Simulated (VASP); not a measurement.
Input of a VASP 6.6.1 run:

File INCAR:

```
SYSTEM = Be2SeO2
PREC     = Accurate       ! precision mode
ENCUT    = 600            ! plane-wave cutoff, eV
EDIFF    = 1E-6           ! SCF threshold, eV
ISMEAR   = 0              ! smearing method
SIGMA    = 0.2            ! smearing width, eV
LREAL    = .FALSE.        ! projectors in reciprocal space
LASPH    = .TRUE.         ! aspherical terms in the spheres
NELM     = 120            ! most SCF steps
ALGO     = Normal         ! electronic algorithm
ISIF     = 2              ! what is computed and relaxed
LWAVE    = .FALSE.        ! write WAVECAR
LCHARG   = .FALSE.        ! write CHGCAR
GGA      = PE             ! functional
NBANDS   = 19             ! bands
GGA_COMPAT= .FALSE.
```

File KPOINTS:

```
Automatic mesh
0
G
  5 5 3
  0 0 0
```

File POSCAR:

```
Be2SeO2
1.0
    2.9271239083      0.0000000000      0.0000000000
    0.0000000000      2.9271239083      0.0000000000
    0.0000000000      0.0000000000      6.3872973304
Be Se O
2 1 2
Direct
    0.5000000000      0.0000000000      0.5000000000
    0.0000000000      0.5000000000      0.5000000000
    0.0000000000      0.0000000000      0.0000000000
    0.0000000000      0.0000000000      0.3305501495
    0.0000000000      0.0000000000      0.6694498505
```

Potentials or basis: VASP PAW PBE potentials, release 64 (Be, Se, O).

Launch:

```bash
$ cat potpaw_PBE.64/Be/POTCAR potpaw_PBE.64/Se/POTCAR potpaw_PBE.64/O/POTCAR > POTCAR
$ mpirun -np 1 vasp_std > vasp.out
```

Question: Estimate the band gap on the k mesh.

Answer: Zero (bands 11 and 12 overlap by 4.08 eV).

Question: Estimate the pressure.

Answer: 0.0 GPa.

Question: What does it give for the largest force?

Answer: 0.044 eV/Å.

Stress tensor (GPa, compression positive):
```
-0.17  0.00  0.00
 0.00 -0.17  0.00
 0.00  0.00  0.44
```

Caveat: the k points lie up to 0.43 Å⁻¹ apart, too coarse for converged energies and pressures of a metal.

Cost: the PBE single point behind this (5 atoms in its input) took 19 s on one MPI rank of Intel Xeon 8481C. The host was shared, so the time is rough.
